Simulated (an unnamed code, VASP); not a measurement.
# Two plane-wave programs on HfPb2

INCAR

```
PREC = Accurate ; ENCUT = 600
EDIFF = 1E-6 ; ISMEAR = 0
SIGMA = 0.1 ; LREAL = F
LASPH = T ; NELM = 60
ALGO = Normal ; ISIF = 3
LWAVE = F ; LCHARG = F
GGA = PE ; IBRION = 2
NSW = 90 ; EDIFFG = -0.04
```

KPOINTS

```
Automatic mesh
0
Gamma
  6 6 6
```

File POSCAR:

```
HfPb2
1.0
   -1.9989675973      1.9989675973      4.9037173871
    1.9989675973     -1.9989675973      4.9037173871
    1.9989675973      1.9989675973     -4.9037173871
Hf Pb
1 2
Direct
    0.0000000000      0.0000000000      0.0000000000
    0.6650000000      0.6650000000      0.0000000000
    0.3350000000      0.3350000000      0.0000000000
```

Input for the unnamed code:

```yaml
crystal:
  lattice:
    - [-1.9989675973, 1.9989675973, 4.9037173871]
    - [1.9989675973, -1.9989675973, 4.9037173871]
    - [1.9989675973, 1.9989675973, -4.9037173871]
  atoms:
    - { symbol: Hf, position: [0.0, 0.0, 0.0] }
    - { symbol: Pb, position: [0.665, 0.665, 0.0] }
    - { symbol: Pb, position: [0.335, 0.335, 0.0] }
basis:
  ecutwfc: 420
kpoints:
  mp_grid: { grid: [6, 6, 6] }
hamiltonian:
  xc: pbe
scf:
  occupations: { method: gaussian, width: 0.1 }
  lower_state_search: "off"
output:
  forces: true
  stress: true
  eigenvalues: true
relax:
  adjacent_minimum: "off"
  f_tol: 0.04
  max_steps: 70
  cell: { stress_tol: 0.4 }
```

Alike in both runs: task relaxation of cell and atoms; functional PBE; k mesh 6 × 6 × 6; occupations gaussian, width 0.1 eV; no spin polarisation.

|  | VASP | unnamed code |
| --- | --- | --- |
| version | VASP 6.6.1 | unnamed code |
| potentials or method | VASP PAW PBE potentials, release 64 (Hf_pv, Pb_d) | scalar-relativistic, plane waves, PAW |
| plane-wave cutoff (eV) | 600 | 420 |
| valence electrons in the cell | 38 | 54 |

|  | VASP | unnamed code | unnamed code less VASP |
| --- | --- | --- | --- |
| gap on the k mesh at the Fermi level, each at its own relaxed structure (eV) | none | none | - |
| relaxed volume (Å³/atom) | 25.76 | 25.75 | -0.007 |
| relaxed length of the cell vector where the two differ most in proportion (Å) | 5.977 | 5.980 | +0.0030 |

A gap of «none» marks a metal or a gap that the smearing closes. VASP's potentials hold 38 valence electrons a cell and the unnamed code's 54, so a difference there can come from the potentials and not from the codes.

The k mesh is coarse, so the values compare programs but aren't converged. Neither program's run includes spin-orbit coupling.

Run times:

|  | unnamed code | VASP |
| --- | --- | --- |
| wall time | 26 s | not given |
| run on | 1 thread | 1 core |
| processor | Arm Neoverse V1 | Intel Xeon 6975P-C (Granite Rapids) |
| launch command | `dft run input.yaml --threads 1 --pin off --max-ram 2560MiB --backend cpu --events-out ev --progress --plain --runs-dir out` | `mpirun -np 1 vasp_std > vasp.out` |

Each time is that of a single run on a shared host, so it is rough. The unnamed code's time covers its whole relaxation, of 5 steps. The unnamed code was a development build.
